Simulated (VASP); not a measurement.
MoS2, 6 atoms in the cell. Symmetry: P6_3/mmc, No. 194, hexagonal system. The conventional cell has a = 3.204 Å, b = 3.204 Å, c = 12.476 Å, α = 90.00°, β = 90.00°, γ = 120.00°. Within 3.3 Å of Mo (site symmetry -6m2) lie 6 S at 2.41 Å and 6 Mo at 3.20 Å. Within 3.3 Å of S (site symmetry 3m) lie 3 Mo at 2.41 Å and 7 S at 3.08 to 3.20 Å. 

| Item | Value |
| --- | --- |
| Program | VASP 6.6.1 |
| Task | single point |
| Functional | PBEsol |
| Potentials or basis | VASP PAW PBE potentials, release 64 (Mo_sv, S) |
| Cutoff | 520 eV |
| k mesh | 12 × 12 × 2 |
| Occupations | gaussian, width 0.02 eV |
| Spin | no spin polarisation |
| Dipole correction | no |
| Further INCAR settings | ALGO = Normal; EDIFF = 1e-06; NBANDS = 35 |

Potentials or basis: VASP PAW PBE potentials, release 64 (Mo_sv, S).

Run with:

```console
$ cat potpaw_PBE.64/Mo_sv/POTCAR potpaw_PBE.64/S/POTCAR > POTCAR
$ mpirun -np 1 vasp_std > vasp.out
```

Hardware: 1 thread of Intel(R) Xeon(R) Platinum 8488C (Sapphire Rapids), on a shared host.

Estimate the wall time of this run.

Wall time 69 s on 1 thread of Intel(R) Xeon(R) Platinum 8488C (Sapphire Rapids), on a shared host, peak memory 0.28 GiB. Counts: scf iterations 15, k points 38.
